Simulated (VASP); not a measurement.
# Sc2GaAs3 (P-6m2) in VASP: single point with PBE

Aim: the single point of Sc2GaAs3 with PBE.

All numbers are computed with VASP 6.6.1; they aren't measurements. Logs are shortened: lines on timing, memory, paths and dates and some standing lists are left out, and cuts for length are marked.

## Step 1: The cell of the first run

The structure is hexagonal, space group P-6m2 (No. 187). The conventional cell has a = 4.805 Å, b = 4.805 Å, c = 7.720 Å, α = 90.00°, β = 90.00°, γ = 120.00°. Within 3.9 Å of Sc (site symmetry -6m2) lie 3 Sc at 2.77 Å and 3 Ga at 2.77 Å and 8 As at 3.74 to 3.86 Å. Within 3.8 Å of Sc (site symmetry -6m2) lie 3 Sc at 2.77 Å and 3 Ga at 2.77 Å and 6 As at 3.74 Å. Within 3.3 Å of Ga (site symmetry -6m2) lie 2 As at 2.51 Å and 6 Sc at 2.77 Å. As (site symmetry 3m) has 1 Ga at 2.51 Å and 4 As at 2.71 to 3.09 Å within 3.3 Å. Within 4.1 Å of As (site symmetry -6m2) lie 6 As at 3.09 Å and 2 Sc at 3.86 Å.

The cell was generated, and may not be a known phase.

## Step 2: Single point, PBE

INCAR reads:

```
PREC     = Accurate       # precision mode
ENCUT    = 500            # plane-wave cutoff, eV
EDIFF    = 1E-6           # SCF threshold, eV
ISMEAR   = 0              # smearing method
SIGMA    = 0.2            # smearing width, eV
LREAL    = False          # projectors in reciprocal space
LASPH    = True           # aspherical terms in the spheres
NELM     = 120            # most SCF steps
ALGO     = Normal         # electronic algorithm
ISIF     = 2              # what is computed and relaxed
LWAVE    = False          # write WAVECAR
LCHARG   = False          # write CHGCAR
GGA      = PE             # functional
NBANDS   = 34             # bands
GGA_COMPAT= False
```

KPOINTS reads:

```
Automatic mesh
0
Gamma
  4 4 2
```

POSCAR reads:

```
Sc2GaAs3
1.0
    4.8045203504      0.0000000000      0.0000000000
   -2.4022601752      4.1608366765      0.0000000000
    0.0000000000      0.0000000000      7.7200457899
Sc Ga As
2 1 3
Direct
    0.3333333333      0.6666666667      0.0000000000
    0.0000000000      0.0000000000      0.0000000000
    0.6666666667      0.3333333333      0.0000000000
    0.6666666667      0.3333333333      0.3245392174
    0.6666666667      0.3333333333      0.6754607826
    0.3333333333      0.6666666667      0.5000000000
```

Potentials or basis: VASP PAW PBE potentials, release 64 (Sc_sv, Ga_d, As).

Run with:

```bash
$ cat potpaw_PBE.64/Sc_sv/POTCAR potpaw_PBE.64/Ga_d/POTCAR potpaw_PBE.64/As/POTCAR > POTCAR
$ mpirun -np 1 vasp_std > vasp.out
```

OUTCAR:

```text
PREC = Accurate
   ENCUT = 500
   EDIFF = 1E-6
   ISMEAR = 0
   LREAL = False
   LASPH = True
   NELM = 120
   ISIF = 2
   GGA = PE

 ion  position               nearest neighbor table
   1  0.333  0.667  0.000-   2 2.77   3 2.77   3 2.77   2 2.77   2 2.77   3 2.77
   2  0.000  0.000  0.000-   1 2.77   3 2.77   3 2.77   1 2.77   3 2.77   1 2.77
   3  0.667  0.333  0.000-   4 2.51   5 2.51   1 2.77   2 2.77   1 2.77   2 2.77   2 2.77   1 2.77

   4  0.667  0.333  0.325-   3 2.51   5 2.71
   5  0.667  0.333  0.675-   3 2.51   4 2.71
   6  0.333  0.667  0.500-

  LATTYP: Found a hexagonal cell.
 ALAT       =     4.8045203504
 C/A-ratio  =     1.6068296577

  Lattice vectors:

 A1 = (   4.8045203504,   0.0000000000,   0.0000000000)
 A2 = (  -2.4022601752,   4.1608366765,   0.0000000000)
 A3 = (   0.0000000000,   0.0000000000,   7.7200457899)

Analysis of symmetry for initial positions (statically):
=====================================================================
 Subroutine PRICEL returns:
 Original cell was already a primitive cell.

 Routine SETGRP: Setting up the symmetry group for a
 hexagonal supercell.

 Subroutine GETGRP returns: Found 12 space group operations
 (whereof 12 operations were pure point group operations)
 out of a pool of 24 trial point group operations.

The static configuration has the point symmetry D_3h.

Analysis of symmetry for dynamics (positions and initial velocities):
=====================================================================
 Subroutine PRICEL returns:
 Original cell was already a primitive cell.

 Routine SETGRP: Setting up the symmetry group for a
 hexagonal supercell.

 Subroutine GETGRP returns: Found 12 space group operations
 (whereof 12 operations were pure point group operations)
 out of a pool of 24 trial point group operations.

The dynamic configuration has the point symmetry D_3h.

 Subroutine INISYM returns: Found 12 space group operations
 (whereof 12 operations are pure point group operations),
 and found     1 'primitive' translations

----------------------------------------------------------------------------------------

                                     Primitive cell

  volume of cell :     154.3301

  direct lattice vectors                    reciprocal lattice vectors
     4.804520350  0.000000000  0.000000000     0.208137322  0.120168139  0.000000000
    -2.402260175  4.160836676  0.000000000     0.000000000  0.240336278  0.000000000
     0.000000000  0.000000000  7.720045790     0.000000000  0.000000000  0.129532910

  length of vectors
     4.804520350  4.804520350  7.720045790     0.240336278  0.240336278  0.129532910

  position of ions in fractional coordinates (direct lattice)
     0.333333333  0.666666667  0.000000000
     0.000000000  0.000000000  0.000000000
     0.666666667  0.333333333  0.000000000
     0.666666667  0.333333333  0.324539217
     0.666666667  0.333333333  0.675460783
     0.333333333  0.666666667  0.500000000

  ion indices of the primitive-cell ions
   primitive index   ion index
                 1           1
                 2           2
                 3           3
                 4           4
                 5           5
                 6           6

----------------------------------------------------------------------------------------

 KPOINTS: Automatic mesh

Automatic generation of k-mesh.
 Grid dimensions read from file:
 generate k-points for:    4    4    2

 Generating k-lattice:

  Cartesian coordinates                     Fractional coordinates (reciprocal lattice)
     0.052034331  0.030042035  0.000000000     0.250000000 -0.000000000  0.000000000
     0.000000000  0.060084069  0.000000000     0.000000000  0.250000000  0.000000000
     0.000000000  0.000000000  0.064766455     0.000000000  0.000000000  0.500000000

  Length of vectors
     0.060084069  0.060084069  0.064766455

  Shift w.r.t. Gamma in fractional coordinates (k-lattice)
     0.000000000  0.000000000  0.000000000

 Subroutine IBZKPT returns following result:
 ===========================================

 Found      8 irreducible k-points:

 Following reciprocal coordinates:
            Coordinates               Weight
  0.000000  0.000000  0.000000      1.000000
  0.250000 -0.000000  0.000000      6.000000
  0.500000 -0.000000  0.000000      3.000000
  0.250000  0.250000  0.000000      6.000000
  0.000000  0.000000  0.500000      1.000000
  0.250000 -0.000000  0.500000      6.000000
  0.500000 -0.000000  0.500000      3.000000
  0.250000  0.250000  0.500000      6.000000
   k-points           NKPTS =      8   k-points in BZ     NKDIM =      8   number of bands    NBANDS=     34
   number of dos      NEDOS =    301   number of ions     NIONS =      6
   total plane-waves  NPLWV =  72576
   dimension x,y,z NGX =    36 NGY =   36 NGZ =   56
   dimension x,y,z NGXF=    72 NGYF=   72 NGZF=  112
   ions per type =               2   1   3
   NGX,Y,Z   is equivalent  to a cutoff of  12.46, 12.46, 12.06 a.u.
   NGXF,Y,Z  is equivalent  to a cutoff of  24.91, 24.91, 24.12 a.u.
 SYSTEM =  unknown system
   PREC   = accura    normal or accurate (medium, high low for compatibility)
   ISTART =      0    job   : 0-new  1-cont  2-samecut
   ICHARG =      2    charge: 1-file 2-atom 10-const
   ISPIN  =      1    spin polarized calculation?
   LNONCOLLINEAR =      F non collinear calculations
   LSORBIT =      F    spin-orbit coupling
   LASPH  =      T    aspherical Exc in radial PAW
   ENCUT  =  500.0 eV  36.75 Ry    6.06 a.u.   8.76  8.76 14.08*2*pi/ulx,y,z
   NELM   =    120;   NELMIN=  2; NELMDL= -5     # of ELM steps
   EDIFF  = 0.1E-05   stopping-criterion for ELM
   LREAL  =      F    real-space projection
   EDIFFG = 0.1E-04   stopping-criterion for IOM
   NSW    =      0    number of steps for IOM
   IBRION =     -1    ionic relax: 0-MD 1-quasi-New 2-CG
   NFREE  =      0    steps in history (QN), initial steepest desc. (CG)
   ISIF   =      2    stress and relaxation
   ISYM   =      2    0-nonsym 1-usesym 2-fastsym
   POTIM  = 0.5000    time-step for ionic-motion
   TEBEG  =    0.0;   TEEND  =   0.0 temperature during run
   PSTRESS=    0.0 pullay stress
   NELECT =      50.0000    total number of electrons
   NUPDOWN=      -1.0000    fix difference up-down
   EMIN   =  10.00;   EMAX   =-10.00  energy-range for DOS
   EFERMI =   0.00;   METHOD = LEGACY
   ISMEAR =     0;   SIGMA  =   0.20  broadening in eV -4-tet -1-fermi 0-gaus
   EFERMI_NEDOS =   21; number of points for ismear=-14 and -15
   IALGO  =     38    algorithm
   IMIX   =      4    mixing-type and parameters
     AMIX     =   0.40;   BMIX     =  1.00
     AMIX_MAG =   1.60;   BMIX_MAG =  1.00
  volume/ion in A,a.u.               =      25.72       173.58
  Fermi-wavevector in a.u.,A,eV,Ry     =   1.124384  2.124778 17.201020  1.264239
  Thomas-Fermi vector in A             =   2.261055
   LORBIT       =      0    0 simple, 1 ext, 2 COOP (PROOUT), +10 PAW based schemes
   GGA     = PE    functional components
   LHFCALC =     F    Hartree Fock is set to
   AEXX    =    0.0000 exact exchange contribution
   IVDW    =     0    specifies the selected vdW correction
   LEPSILON=     F    determine dielectric tensor
   LRPA    =     F    only Hartree local field effects (RPA)
 non-spin polarized calculation
 Gauss-broadening in eV      SIGMA  =   0.20
  energy-cutoff  :      500.00
  volume of cell :      154.33
 maximum number of plane-waves:      3935
 NGX is ok and might be reduce to    36

 number of electron      49.9999980 magnetization

 Free energy of the ion-electron system (eV)
  ---------------------------------------------------
  ext. energy  EPLUGINS =         0.00000000
  ---------------------------------------------------
  free energy    TOTEN  =       -26.62629868 eV

  energy without entropy =      -26.44210365  energy(sigma->0) =      -26.53420116

 E-fermi :   3.6049     XC(G=0):  -9.2222

 val. band max:        3.5982135753   @ k =   0.0000   0.0000   0.5000
 cond. band min:       3.6537795524   @ k =   0.2500  -0.0000   0.0000
 fundamental gap:      0.0555659770
 Fermi energy:         3.6048676964

 k-point     1 :       0.0000    0.0000    0.0000
  band No.  band energies     occupation
      1     -46.2496      2.00000
      2     -46.0573      2.00000
      3     -25.0781      2.00000
      4     -25.0781      2.00000
      5     -25.0593      2.00000
      6     -24.8960      2.00000
[... 26 lines left out ...]
     33       4.6608      0.00000
     34       5.8869      0.00000

 k-point     2 :       0.2500   -0.0000    0.0000
  band No.  band energies     occupation
      1     -46.2254      2.00000
      2     -46.0819      2.00000
      3     -25.1075      2.00000
      4     -25.0395      2.00000
      5     -25.0227      2.00000
      6     -24.9158      2.00000
[... 26 lines left out ...]
     33       5.3255      0.00000
     34       5.7063      0.00000

 k-point     3 :       0.5000   -0.0000    0.0000
  band No.  band energies     occupation
      1     -46.1863      2.00000
      2     -46.1216      2.00000
      3     -25.1343      2.00000
      4     -25.0091      2.00000
      5     -24.9519      2.00000
      6     -24.9463      2.00000
[... 26 lines left out ...]
     33       5.9343      0.00000
     34       6.0525      0.00000

 k-point     4 :       0.2500    0.2500    0.0000
  band No.  band energies     occupation
      1     -46.1863      2.00000
      2     -46.1216      2.00000
      3     -25.1545      2.00000
      4     -25.0091      2.00000
      5     -24.9463      2.00000
      6     -24.9035      2.00000
[... 26 lines left out ...]
     33       5.6072      0.00000
     34       5.6967      0.00000

 k-point     5 :       0.0000    0.0000    0.5000
  band No.  band energies     occupation
      1     -46.2496      2.00000
      2     -46.0572      2.00000
      3     -25.0781      2.00000
      4     -25.0781      2.00000
      5     -25.0593      2.00000
      6     -24.8960      2.00000
[... 26 lines left out ...]
     33       5.7524      0.00000
     34       6.0701      0.00000

 k-point     6 :       0.2500   -0.0000    0.5000
  band No.  band energies     occupation
      1     -46.2254      2.00000
      2     -46.0819      2.00000
      3     -25.1075      2.00000
      4     -25.0395      2.00000
      5     -25.0227      2.00000
      6     -24.9158      2.00000
[... 26 lines left out ...]
     33       5.7712      0.00000
     34       5.8589      0.00000

 k-point     7 :       0.5000   -0.0000    0.5000
  band No.  band energies     occupation
      1     -46.1863      2.00000
      2     -46.1216      2.00000
      3     -25.1343      2.00000
      4     -25.0091      2.00000
      5     -24.9519      2.00000
      6     -24.9463      2.00000
[... 26 lines left out ...]
     33       5.9685      0.00000
     34       6.2295      0.00000

 k-point     8 :       0.2500    0.2500    0.5000
  band No.  band energies     occupation
      1     -46.1863      2.00000
      2     -46.1216      2.00000
      3     -25.1546      2.00000
      4     -25.0091      2.00000
      5     -24.9463      2.00000
      6     -24.9036      2.00000
[... 26 lines left out ...]
     33       5.7470      0.00000
     34       6.1655      0.00000

------------------------ aborting loop because EDIFF is reached ----------------------------------------

  FORCE on cell =-STRESS in cart. coord.  units (eV):
  Direction    XX          YY          ZZ          XY          YZ          ZX
  --------------------------------------------------------------------------------------
  -------------------------------------------------------------------------------------
  Total        0.5991674      0.5991674     -0.2726248      0.0000000      0.0000000      0.0000000
  in kB        6.2202546      6.2202546     -2.8302540      0.0000000      0.0000000      0.0000000
  external PRESSURE =       3.2034184 kB  Pullay stress =       0.0000000 kB

 VOLUME and BASIS-vectors are now :
 -----------------------------------------------------------------------------
  energy-cutoff  :      500.00
  volume of cell :      154.33
      direct lattice vectors                 reciprocal lattice vectors
     4.804520350  0.000000000  0.000000000     0.208137322  0.120168139  0.000000000
    -2.402260175  4.160836676  0.000000000     0.000000000  0.240336278  0.000000000
     0.000000000  0.000000000  7.720045790     0.000000000  0.000000000  0.129532910

 POSITION                                       TOTAL-FORCE (eV/Angst)
 -----------------------------------------------------------------------------------
     -0.00000      2.77389      0.00000        -0.000000     -0.000000      0.000000
      0.00000      0.00000      0.00000         0.000000      0.000000      0.000000
      2.40226      1.38695      0.00000         0.000000      0.000000      0.000000
      2.40226      1.38695      2.50546         0.000000      0.000000      0.039275
      2.40226      1.38695      5.21459         0.000000      0.000000     -0.039275
     -0.00000      2.77389      3.86002        -0.000000      0.000000      0.000000
 -----------------------------------------------------------------------------------
    total drift:                                0.000000     -0.000000      0.000000

  FREE ENERGIE OF THE ION-ELECTRON SYSTEM (eV)
  ---------------------------------------------------
  free  energy   TOTEN  =       -26.6262986773 eV

  energy  without entropy=      -26.4421036473  energy(sigma->0) =      -26.53420116
```

Run time: 2 min. Hardware: 1 thread of Intel Xeon 8481C, shared host; peak memory 0.26 GiB.

Results:

* Free energy: -26.6263 eV
* Pressure: 0.3 GPa
* Largest force: 0.039 eV/Å
* Band gap on the k mesh: zero (bands 25 and 26 overlap by 0.65 eV)

Forces on the atoms (eV/Å):
```
Sc   0.000  0.000  0.000
Sc   0.000  0.000  0.000
Ga   0.000  0.000  0.000
As   0.000  0.000  0.039
As   0.000  0.000 -0.039
As   0.000  0.000  0.000
```

Caveat: the k points lie up to 0.41 Å⁻¹ apart, too coarse for converged energies and pressures of a metal.

The gap in the log of VASP goes by the Fermi energy; the results here count the filled bands.